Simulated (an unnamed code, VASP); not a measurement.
**Ta2N: VASP beside the unnamed code**

```
Ta N
1.0
     5.33787    0.00000    0.00000
    -2.66893    4.62273    0.00000
     0.00000    0.00000    4.68611
Ta N
6 3
Direct
  0.64302 0.64302 0.75260
  0.00000 0.35698 0.75260
  0.35698 0.00000 0.75260
  0.35698 0.35698 0.24740
  0.00000 0.64302 0.24740
  0.64302 0.00000 0.24740
  0.66667 0.33333 0.50000
  0.33333 0.66667 0.50000
  0.00000 0.00000 0.00000
```

Alike in both runs: task single point; functional LDA; k mesh 9 × 9 × 8; occupations gaussian, width 0.15 eV; no spin polarisation.

|  | VASP | unnamed code |
| --- | --- | --- |
| version | VASP 6.6.1 | unnamed code |
| potentials or method | VASP PAW LDA potentials, release 64 (Ta_sv_GW, N) | scalar-relativistic, plane waves, PAW |
| plane-wave cutoff (eV) | 700 | 520 |
| valence electrons in the cell | 93 | 93 |

The unnamed code gave:

- gap on the k mesh at the Fermi level (eV): none
- pressure (GPa): 5.1
- traceless stress, the component that is largest in VASP (GPa): 12.39
- rms of the force components (eV/Å): 1.524

What did VASP give for the same quantities?

gap on the k mesh at the Fermi level (eV): none; pressure (GPa): 6.1; traceless stress, the component that is largest in VASP (GPa): 12.37; rms of the force components (eV/Å): 1.539.

The unnamed code warns that its potentials were made for another functional, while VASP's fit it. LDA's correlation is that of Perdew and Zunger in VASP and of Perdew and Wang (1992) in the unnamed code. Atom by atom the forces differ by 0.017 eV/Å (rms over components). A gap of «none» marks a metal or a gap that the smearing closes.

Neither program's run includes spin-orbit coupling.

How long it took:

|  | VASP | unnamed code |
| --- | --- | --- |
| wall time | not given | 7.8 s |
| run on | 1 core | 4 threads |
| processor | Intel Xeon Platinum 8488C (Sapphire Rapids) | AMD EPYC 7R43 (Zen 3) |
| launch command | `mpirun -np 1 vasp_std > vasp.out` | `dft run input.yaml --threads 4 --pin off --max-ram 8192MiB --backend cpu --events-out ev --progress --plain --runs-dir out` |

Each time is that of a single run on a shared host, so it is rough. A time includes anything else that the run computed. The unnamed code was a development build.
